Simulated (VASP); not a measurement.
# MnAs (Pnma) in VASP: single point with PBE+U

Aim: the single point of MnAs with PBE+U.

Everything below comes from runs of VASP 6.6.1. Logs are shortened: lines on timing, memory, paths and dates and some standing lists are left out, and cuts for length are marked.

## 1. The cell of the first run

It takes space group Pnma (No. 62, orthorhombic). The conventional cell has a = 5.723 Å, b = 3.672 Å, c = 6.367 Å, α = 90.00°, β = 90.00°, γ = 90.00°. Within 3.4 Å of As (site symmetry m) lie 6 Mn at 2.51 to 2.61 Å and 2 As at 3.33 Å. Mn (site symmetry m) has 6 As at 2.51 to 2.61 Å and 4 Mn at 2.88 to 3.38 Å within 3.4 Å.

## 2. Single point, PBE+U, collinear spin, ferromagnetic start

Contents of INCAR:

```
PREC = Accurate
ENCUT = 520
EDIFF = 1E-6
ISMEAR = -1
SIGMA = 0.1
LREAL = False
LASPH = True
NELM = 150
ALGO = Normal
ISIF = 2
LWAVE = False
LCHARG = True
ISPIN = 2
MAGMOM = 0 0 0 0 4.5 4.5 4.5 4.5
LORBIT = 11
LMAXMIX = 4
LDAU = True
LDAUTYPE = 2
LDAUL = -1 2
LDAUU = 0 3.9
LDAUJ = 0 0
LDAUPRINT = 1
GGA = PE
LELF = True
LVHAR = True
NBANDS = 50
```

Contents of KPOINTS:

```
regular mesh
0
Gamma
  4 6 4
```

Contents of POSCAR:

```
MnAs
1.0
    5.7232000000      0.0000000000      0.0000000000
    0.0000000000      3.6723000000      0.0000000000
    0.0000000000      0.0000000000      6.3670000000
As Mn
4 4
Direct
    0.2745000000      0.2500000000      0.9184000000
    0.2255000000      0.7500000000      0.4184000000
    0.7745000000      0.2500000000      0.5816000000
    0.7255000000      0.7500000000      0.0816000000
    0.9953000000      0.2500000000      0.2229000000
    0.5047000000      0.7500000000      0.7229000000
    0.4953000000      0.2500000000      0.2771000000
    0.0047000000      0.7500000000      0.7771000000
```

Potentials or basis: VASP PAW PBE potentials, release 64 (As, Mn_pv).

The run is started by

```
> cat potpaw_PBE.64/As/POTCAR potpaw_PBE.64/Mn_pv/POTCAR > POTCAR
> mpirun -np 1 vasp_std > vasp.out
```

OUTCAR:

```text
PREC = Accurate
   ENCUT = 520
   EDIFF = 1E-6
   ISMEAR = -1
   LREAL = False
   LASPH = True
   NELM = 150
   ISIF = 2
   ISPIN = 2
   LORBIT = 11
   GGA = PE

 ion  position               nearest neighbor table
   1  0.275  0.250  0.918-   5 2.51   8 2.56   8 2.56   6 2.58   6 2.58   7 2.61
   2  0.225  0.750  0.418-   6 2.51   7 2.56   7 2.56   5 2.58   5 2.58   8 2.61
   3  0.775  0.250  0.582-   7 2.51   6 2.56   6 2.56   8 2.58   8 2.58   5 2.61
   4  0.725  0.750  0.082-   8 2.51   5 2.56   5 2.56   7 2.58   7 2.58   6 2.61
   5  0.995  0.250  0.223-   1 2.51   4 2.56   4 2.56   2 2.58   2 2.58   3 2.61   7 2.88   7 2.88

   6  0.505  0.750  0.723-   2 2.51   3 2.56   3 2.56   1 2.58   1 2.58   4 2.61   8 2.88   8 2.88

   7  0.495  0.250  0.277-   3 2.51   2 2.56   2 2.56   4 2.58   4 2.58   1 2.61   5 2.88   5 2.88

   8  0.005  0.750  0.777-   4 2.51   1 2.56   1 2.56   3 2.58   3 2.58   2 2.61   6 2.88   6 2.88

  LATTYP: Found a simple orthorhombic cell.
 ALAT       =     3.6723000000
 B/A-ratio  =     1.5584783378
 C/A-ratio  =     1.7337908123

  Lattice vectors:

 A1 = (   0.0000000000,  -3.6723000000,   0.0000000000)
 A2 = (   5.7232000000,   0.0000000000,   0.0000000000)
 A3 = (   0.0000000000,   0.0000000000,   6.3670000000)

Analysis of symmetry for initial positions (statically):
=====================================================================
 Subroutine PRICEL returns:
 Original cell was already a primitive cell.

 Routine SETGRP: Setting up the symmetry group for a
 simple orthorhombic supercell.

 Subroutine GETGRP returns: Found  8 space group operations
 (whereof  2 operations were pure point group operations)
 out of a pool of  8 trial point group operations.

The static configuration has the point symmetry S_2 .
 The point group associated with its full space group is D_2h.

Analysis of symmetry for dynamics (positions and initial velocities):
=====================================================================
 Subroutine PRICEL returns:
 Original cell was already a primitive cell.

 Routine SETGRP: Setting up the symmetry group for a
 simple orthorhombic supercell.

 Subroutine GETGRP returns: Found  8 space group operations
 (whereof  2 operations were pure point group operations)
 out of a pool of  8 trial point group operations.

The dynamic configuration has the point symmetry S_2 .
 The point group associated with its full space group is D_2h.

Analysis of structural, dynamic, and magnetic symmetry:
=====================================================================
 Subroutine PRICEL returns:
 Original cell was already a primitive cell.

 Routine SETGRP: Setting up the symmetry group for a
 simple orthorhombic supercell.

 Subroutine GETGRP returns: Found  8 space group operations
 (whereof  2 operations were pure point group operations)
 out of a pool of  8 trial point group operations.

The overall configuration has the point symmetry S_2 .
 The point group associated with its full space group is D_2h.

 Subroutine INISYM returns: Found  8 space group operations
 (whereof  2 operations are pure point group operations),
 and found     1 'primitive' translations

----------------------------------------------------------------------------------------

                                     Primitive cell

  volume of cell :     133.8172

  direct lattice vectors                    reciprocal lattice vectors
     5.723200000  0.000000000  0.000000000     0.174727425  0.000000000  0.000000000
     0.000000000  3.672300000  0.000000000     0.000000000  0.272308907  0.000000000
     0.000000000  0.000000000  6.367000000     0.000000000  0.000000000  0.157059840

  length of vectors
     5.723200000  3.672300000  6.367000000     0.174727425  0.272308907  0.157059840

  position of ions in fractional coordinates (direct lattice)
     0.274500000  0.250000000  0.918400000
     0.225500000  0.750000000  0.418400000
     0.774500000  0.250000000  0.581600000
     0.725500000  0.750000000  0.081600000
     0.995300000  0.250000000  0.222900000
     0.504700000  0.750000000  0.722900000
     0.495300000  0.250000000  0.277100000
     0.004700000  0.750000000  0.777100000

[... 65 lines left out ...]
   number of dos      NEDOS =    301   number of ions     NIONS =      8
   total plane-waves  NPLWV =  64512
   dimension x,y,z NGX =    48 NGY =   28 NGZ =   48
   dimension x,y,z NGXF=    96 NGYF=   56 NGZF=   96
   ions per type =               4   4
   NGX,Y,Z   is equivalent  to a cutoff of  13.94, 12.68, 12.53 a.u.
   NGXF,Y,Z  is equivalent  to a cutoff of  27.89, 25.35, 25.07 a.u.
 SYSTEM =  unknown system
   PREC   = accura    normal or accurate (medium, high low for compatibility)
   ISTART =      0    job   : 0-new  1-cont  2-samecut
   ICHARG =      2    charge: 1-file 2-atom 10-const
   ISPIN  =      2    spin polarized calculation?
   LNONCOLLINEAR =      F non collinear calculations
   LSORBIT =      F    spin-orbit coupling
   LASPH  =      T    aspherical Exc in radial PAW
   ENCUT  =  520.0 eV  38.22 Ry    6.18 a.u.  10.64  6.83 11.84*2*pi/ulx,y,z
   NELM   =    150;   NELMIN=  2; NELMDL= -5     # of ELM steps
   EDIFF  = 0.1E-05   stopping-criterion for ELM
   LREAL  =      F    real-space projection
   EDIFFG = 0.1E-04   stopping-criterion for IOM
   NSW    =      0    number of steps for IOM
   IBRION =     -1    ionic relax: 0-MD 1-quasi-New 2-CG
   NFREE  =      0    steps in history (QN), initial steepest desc. (CG)
   ISIF   =      2    stress and relaxation
   ISYM   =      2    0-nonsym 1-usesym 2-fastsym
   POTIM  = 0.5000    time-step for ionic-motion
   TEBEG  =    0.0;   TEEND  =   0.0 temperature during run
   PSTRESS=    0.0 pullay stress
   NELECT =      72.0000    total number of electrons
   NUPDOWN=      -1.0000    fix difference up-down
   EMIN   =  10.00;   EMAX   =-10.00  energy-range for DOS
   EFERMI =   0.00;   METHOD = LEGACY
   ISMEAR =    -1;   SIGMA  =   0.10  broadening in eV -4-tet -1-fermi 0-gaus
   EFERMI_NEDOS =   21; number of points for ismear=-14 and -15
   IALGO  =     38    algorithm
   IMIX   =      4    mixing-type and parameters
     AMIX     =   0.40;   BMIX     =  1.00
     AMIX_MAG =   1.60;   BMIX_MAG =  1.00
  volume/ion in A,a.u.               =      16.73       112.88
  Fermi-wavevector in a.u.,A,eV,Ry     =   1.331522  2.516212 24.122461  1.772951
  Thomas-Fermi vector in A             =   2.460527
   LORBIT       =     11    0 simple, 1 ext, 2 COOP (PROOUT), +10 PAW based schemes
 LDA+U is selected, type is set to LDAUTYPE =  2
   angular momentum for each species LDAUL =    -1    2
   U (eV)           for each species LDAUU =   0.0  3.9
   J (eV)           for each species LDAUJ =   0.0  0.0
   GGA     = PE    functional components
   LHFCALC =     F    Hartree Fock is set to
   AEXX    =    0.0000 exact exchange contribution
   IVDW    =     0    specifies the selected vdW correction
   LEPSILON=     F    determine dielectric tensor
   LRPA    =     F    only Hartree local field effects (RPA)
 spin polarized calculation
  energy-cutoff  :      520.00
  volume of cell :      133.82
 maximum number of plane-waves:      3640
 NGX is ok and might be reduce to    48

atom =   5  type =  2  l = 2

 onsite density matrix

spin component  1
[... 116 lines left out ...]
  o =  0.0352  v =  0.0000  0.0000  0.0000  0.0000  0.0000  0.0000 -0.0000 -0.7107 -0.5834 -0.3931      0.0000  0.0000  0.0000  0.0000  0.0000  0.0000  0.0000  0.0000  0.0000  0.0000
  o =  0.0352  v =  0.0000  0.0000  0.0000  0.0000  0.0000 -0.5970  0.8022 -0.0000 -0.0000 -0.0000      0.0000  0.0000  0.0000  0.0000  0.0000  0.0000  0.0000  0.0000  0.0000  0.0000
  o =  0.0673  v =  0.0000  0.0000  0.0000  0.0000  0.0000  0.0000 -0.0000 -0.4914  0.0119  0.8708      0.0000  0.0000  0.0000  0.0000  0.0000  0.0000  0.0000  0.0000  0.0000  0.0000
  o =  0.1665  v =  0.0000  0.0000  0.0000  0.0000  0.0000  0.0000 -0.0000 -0.5034  0.8121 -0.2951      0.0000  0.0000  0.0000  0.0000  0.0000  0.0000  0.0000  0.0000  0.0000  0.0000
  o =  0.1683  v =  0.0000  0.0000  0.0000  0.0000  0.0000 -0.8022 -0.5970  0.0000  0.0000  0.0000      0.0000  0.0000  0.0000  0.0000  0.0000  0.0000  0.0000  0.0000  0.0000  0.0000
  o =  0.8766  v =  0.0000 -0.0000 -0.4722  0.8424 -0.2596  0.0000  0.0000  0.0000  0.0000  0.0000      0.0000  0.0000  0.0000  0.0000  0.0000  0.0000  0.0000  0.0000  0.0000  0.0000
  o =  0.8794  v = -0.8399 -0.5428  0.0000 -0.0000 -0.0000  0.0000  0.0000  0.0000  0.0000  0.0000      0.0000  0.0000  0.0000  0.0000  0.0000  0.0000  0.0000  0.0000  0.0000  0.0000
  o =  0.9190  v =  0.0000 -0.0000 -0.8243 -0.5263 -0.2088  0.0000  0.0000  0.0000  0.0000  0.0000      0.0000  0.0000  0.0000  0.0000  0.0000  0.0000  0.0000  0.0000  0.0000  0.0000
  o =  0.9197  v =  0.5428 -0.8399  0.0000 -0.0000 -0.0000  0.0000  0.0000  0.0000  0.0000  0.0000      0.0000  0.0000  0.0000  0.0000  0.0000  0.0000  0.0000  0.0000  0.0000  0.0000
  o =  0.9212  v =  0.0000  0.0000  0.3125 -0.1154 -0.9429  0.0000  0.0000  0.0000  0.0000  0.0000      0.0000  0.0000  0.0000  0.0000  0.0000  0.0000  0.0000  0.0000  0.0000  0.0000

 number of electron      71.9999969 magnetization      15.8361979

 Free energy of the ion-electron system (eV)
  ---------------------------------------------------
  ext. energy  EPLUGINS =         0.00000000
  ---------------------------------------------------
  free energy    TOTEN  =       -47.60649407 eV

  energy without entropy =      -47.52723916  energy(sigma->0) =      -47.56686662

 E-fermi :   7.2963     XC(G=0): -11.2096

 val. band max:        7.2864421746   @ k =   0.2500   0.0000   0.0000
 cond. band min:       7.3152082571   @ k =   0.0000   0.3333   0.2500
 fundamental gap:      0.0287660825
 Fermi energy:         7.2962798443

 spin component 1

 k-point     1 :       0.0000    0.0000    0.0000
  band No.  band energies     occupation
      1     -43.4922      1.00000
      2     -43.4904      1.00000
      3     -43.4823      1.00000
      4     -43.4806      1.00000
      5     -43.4752      1.00000
      6     -43.4750      1.00000
[... 2441 lines left out ...]
     47      11.5068      0.00000
     48      11.5068      0.00000

 [... further k-points ...]

 [bands above 48 left out]

------------------------ aborting loop because EDIFF is reached ----------------------------------------

  FORCE on cell =-STRESS in cart. coord.  units (eV):
  Direction    XX          YY          ZZ          XY          YZ          ZX
  --------------------------------------------------------------------------------------
  -------------------------------------------------------------------------------------
  Total       12.7180254     11.5658035     11.2877373     -0.0000000      0.0000000      0.0000000
  in kB      152.2714019    138.4759866    135.1467324     -0.0000000      0.0000000      0.0000000
  external PRESSURE =     141.9647070 kB  Pullay stress =       0.0000000 kB

 VOLUME and BASIS-vectors are now :
 -----------------------------------------------------------------------------
  energy-cutoff  :      520.00
  volume of cell :      133.82
      direct lattice vectors                 reciprocal lattice vectors
     5.723200000  0.000000000  0.000000000     0.174727425  0.000000000  0.000000000
     0.000000000  3.672300000  0.000000000     0.000000000  0.272308907  0.000000000
     0.000000000  0.000000000  6.367000000     0.000000000  0.000000000  0.157059840

 POSITION                                       TOTAL-FORCE (eV/Angst)
 -----------------------------------------------------------------------------------
      1.57102      0.91807      5.84745         0.178589      0.000000     -0.029049
      1.29058      2.75422      2.66395        -0.178589      0.000000     -0.029049
      4.43262      0.91807      3.70305         0.178589      0.000000      0.029049
      4.15218      2.75422      0.51955        -0.178589      0.000000      0.029049
      5.69630      0.91807      1.41920        -0.072271      0.000000      0.313048
      2.88850      2.75422      4.60270         0.072271      0.000000      0.313048
      2.83470      0.91807      1.76430        -0.072271      0.000000     -0.313048
      0.02690      2.75422      4.94780         0.072271     -0.000000     -0.313048
 -----------------------------------------------------------------------------------
    total drift:                                0.000000      0.000000      0.000000

  FREE ENERGIE OF THE ION-ELECTRON SYSTEM (eV)
  ---------------------------------------------------
  free  energy   TOTEN  =       -47.6064940713 eV

  energy  without entropy=      -47.5272391634  energy(sigma->0) =      -47.56686662

 total charge

# of ion       s       p       d       tot
------------------------------------------
    1        1.242   1.578   0.041   2.862
    2        1.242   1.578   0.041   2.862
    3        1.242   1.578   0.041   2.862
    4        1.242   1.578   0.041   2.862
    5        0.294   6.270   4.966  11.530
    6        0.294   6.270   4.966  11.530
    7        0.294   6.270   4.966  11.530
    8        0.294   6.270   4.966  11.530
--------------------------------------------------
tot          6.145  31.392  20.030  57.568

 magnetization (x)

# of ion       s       p       d       tot
------------------------------------------
    1        0.018  -0.229   0.010  -0.200
    2        0.018  -0.229   0.010  -0.200
    3        0.018  -0.229   0.010  -0.200
    4        0.018  -0.229   0.010  -0.200
    5        0.043   0.034   4.035   4.113
    6        0.043   0.034   4.035   4.113
    7        0.043   0.034   4.035   4.113
    8        0.043   0.034   4.035   4.113
--------------------------------------------------
tot          0.247  -0.776  16.181  15.651
```

Run time: 6.7 min. Hardware: 1 thread of Oxide Virtual Turin-like, shared host; peak memory 0.46 GiB.

What came out:

```yaml
Free_energy: -47.6065 eV
Pressure: 14.2 GPa
Largest_force: 0.321 eV/Å
Net_moment: 15.84 μB per cell
Site_moments: As -0.20; Mn +4.11 μB
Valence_electrons_inside_the_program's_atomic_spheres: As 2.86; Mn 11.53
```

Forces in eV/Å, atoms in the order of the input:
```
As   0.179  0.000 -0.029
As  -0.179  0.000 -0.029
As   0.179  0.000  0.029
As  -0.179  0.000  0.029
Mn  -0.072  0.000  0.313
Mn   0.072  0.000  0.313
Mn  -0.072  0.000 -0.313
Mn   0.072  0.000 -0.313
```

Stress tensor (GPa, compression positive):
```
15.23  0.00  0.00
 0.00 13.85  0.00
 0.00  0.00 13.51
```

Eigenvalues of the final occupation matrices:
```
    site  spin  trace               eigenvalues
site 5 d     1   4.52  0.88 0.88 0.92 0.92 0.92
site 5 d     2   0.47  0.04 0.04 0.07 0.17 0.17
site 6 d     1   4.52  0.88 0.88 0.92 0.92 0.92
site 6 d     2   0.47  0.04 0.04 0.07 0.17 0.17
site 7 d     1   4.52  0.88 0.88 0.92 0.92 0.92
site 7 d     2   0.47  0.04 0.04 0.07 0.17 0.17
site 8 d     1   4.52  0.88 0.88 0.92 0.92 0.92
site 8 d     2   0.47  0.04 0.04 0.07 0.17 0.17
```

Caveat: the cell stands under pressure; the run started ferromagnetic, and an antiferromagnetic order may lie lower in energy; the U is typed as a test and isn't derived for this compound.
